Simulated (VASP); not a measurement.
Input of a VASP 6.6.1 run:

INCAR

```
SYSTEM = LiF
ALGO = Normal
EDIFF = 1E-7
EDIFFG = -0.02
ENCUT = 750
GGA = PE
GGA_COMPAT = .FALSE.
IBRION = 2
ISIF = 3
ISMEAR = 0
IVDW = 12
LASPH = .TRUE.
LCHARG = .FALSE.
LREAL = .FALSE.
LWAVE = .FALSE.
NELM = 120
NELMIN = 4
NSW = 70
PREC = Accurate
SIGMA = 0.02
```

The input KPOINTS:

```
k-points
0
G
  10 10 10
  0 0 0
```

The input POSCAR:

```
LiF
1.0
    0.0000000000      2.0417134800      2.0417134800
    2.0417134800      0.0000000000      2.0417134800
    2.0417134800      2.0417134800      0.0000000000
Li F
1 1
Direct
    0.0000000000      0.0000000000      0.0000000000
    0.5000000000      0.5000000000      0.5000000000
```

Potentials or basis: VASP PAW PBE potentials, release 64 (Li_sv, F).

Command:

```sh
$ cat potpaw_PBE.64/Li_sv/POTCAR potpaw_PBE.64/F/POTCAR > POTCAR
$ mpirun -np 1 vasp_std > vasp.out
```

(1) Estimate the band gap on the k mesh.

(2) What does it give for the space group after relaxing (to 0.1 Å)?

(3) Predict the relaxed volume.

(4) What does it give for the dispersion energy per atom?

Answers

(1) 9.30 eV.

(2) Fm-3m (No. 225).

(3) 7.97 Å³/atom.

(4) -0.183 eV.

Run time: the PBE+D3(BJ) cell relaxation behind this (2 atoms in its input) took 48 s on one MPI rank of Intel Xeon 8481C. The host was shared with other jobs, which can slow a run.
